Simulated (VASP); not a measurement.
Write the native input for VASP 6.6.1 that does the following.

```
Task                               : single point
Functional                         : HSE06
Potentials or basis                : VASP PAW PBE potentials, release 64 (Pb_d, Te)
Cutoff                             : 400 eV
k mesh                             : 4 × 4 × 4
Occupations                        : gaussian, width 0.01 eV
Spin                               : no spin polarisation
Dipole correction                  : no
Grid for exact exchange (PRECFOCK) : Normal
Further INCAR settings             : ALGO = Normal; EDIFF = 1e-06; NBANDS = 17
Share of exact exchange            : 0.25
Screening parameter                : 0.2079 1/Å
```

TePb:

```
Pb Te
1.0
    -0.02621    3.21593    3.22223
     3.21593   -0.02621    3.22223
     3.18972    3.18972    0.00000
Pb Te
1 1
Direct
  0.00000 0.00000 0.00000
  0.50000 0.50000 0.50000
```

One way to write it, as run:

POSCAR

```
TePb
1.0
   -0.0262100846      3.2159275118      3.2222347484
    3.2159275118     -0.0262100846      3.2222347484
    3.1897174272      3.1897174272      0.0000000000
Pb Te
1 1
Direct
    0.0000000000      0.0000000000      0.0000000000
    0.5000000000      0.5000000000      0.5000000000
```

INCAR.step1

```
  ALGO = Normal
  EDIFF = 1E-5
  ENCUT = 400
  GGA = PE
  GGA_COMPAT = False
  ISIF = 2
  ISMEAR = 0
  LASPH = True
  LCHARG = False
  LREAL = False
  LWAVE = True
  NBANDS = 17
  NELM = 120
  PREC = Accurate
  SIGMA = 0.01
```

INCAR.step2

```
  ALGO = Normal
  EDIFF = 1E-6
  ENCUT = 400
  GGA = PE
  GGA_COMPAT = False
  HFSCREEN = 0.2079
  ISIF = 2
  ISMEAR = 0
  ISTART = 1
  LASPH = True
  LCHARG = False
  LHFCALC = True
  LREAL = False
  LWAVE = False
  NBANDS = 17
  NELM = 120
  PREC = Accurate
  PRECFOCK = Normal
  SIGMA = 0.01
```

KPOINTS

```
k-points
0
Gamma
  4 4 4
```

Potentials or basis: VASP PAW PBE potentials, release 64 (Pb_d, Te).

Command:

```console
$ cat potpaw_PBE.64/Pb_d/POTCAR potpaw_PBE.64/Te/POTCAR > POTCAR
$ cp INCAR.step1 INCAR
$ mpirun -np 1 vasp_std > vasp.out
$ cp INCAR.step2 INCAR
$ mpirun -np 1 vasp_std > vasp.out
```

It gave:

* Pressure: 1.5 GPa
* Band gap on the k mesh: 0.96 eV (least direct gap 1.04 eV)

Caveat: the k points lie up to 0.43 Å⁻¹ apart; the PAW data sets were made with another functional, which shifts forces and pressure a little; spin-orbit coupling is left out, which moves the levels of the heavy elements.

It took 21 min on 1 thread of Oxide Virtual Turin-like Processor, with other jobs on the host, peak memory 0.25 GiB.
